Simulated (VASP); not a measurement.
A run of VASP 6.6.1 is set up as follows.

Contents of INCAR:

```
PREC     = Accurate       # precision mode
ENCUT    = 400            # plane-wave cutoff, eV
EDIFF    = 1E-6           # SCF threshold, eV
ISMEAR   = 0              # smearing method
SIGMA    = 0.04           # smearing width, eV
LREAL    = F              # projectors in reciprocal space
LASPH    = T              # aspherical terms in the spheres
NELM     = 120            # most SCF steps
ALGO     = Normal         # electronic algorithm
ISIF     = 2              # what is computed and relaxed
LWAVE    = F              # write WAVECAR
LCHARG   = F              # write CHGCAR
LDIPOL   = T            
IDIPOL   = 3            
DIPOL    = 0.5 0.5 0.381
GGA      = PS             # functional
IVDW     = 12             # dispersion correction
NBANDS   = 18             # bands
GGA_COMPAT= F            
NELMDL   = -8
```

The input KPOINTS:

```
Automatic mesh
0
Gamma
  12 12 1
```

POSCAR

```
TaS2
1.0
    3.1813364992      0.0000000000      0.0000000000
   -1.5906682496      2.7551182263      0.0000000000
    0.0000000000      0.0000000000     24.5200000000
S Ta
2 1
Direct
    0.6666666667      0.3333333333      0.3162590791
    0.6666666667      0.3333333333      0.4461351426
    0.3333333333      0.6666666667      0.3816070235
```

Potentials or basis: VASP PAW PBE potentials, release 64 (S, Ta_pv).

Run with:

```sh
$ cat potpaw_PBE.64/S/POTCAR potpaw_PBE.64/Ta_pv/POTCAR > POTCAR
$ mpirun -np 1 vasp_std > vasp.out
```

Predict the band gap on the k mesh.

zero (an odd number of electrons rules out a gap without spin polarisation).

Estimate the largest force.

0.273 eV/Å.

Forces in eV/Å, atoms in the order of the input:
```
S    0.000  0.000  0.104
S    0.000  0.000  0.169
Ta   0.000  0.000 -0.273
```

Caveat: the PAW data sets were made with another functional, which shifts forces and pressure a little; spin-orbit coupling is left out, which moves the levels of the heavy elements; an odd number of electrons without spin polarisation forces a metal; a magnetic or distorted state may lie lower.

Time and hardware: the PBEsol+D3(BJ) single point behind this (3 atoms in its input) took 98 s of wall time on one MPI rank of Intel Xeon (Emerald Rapids). The host was shared with other jobs, which can slow a run.
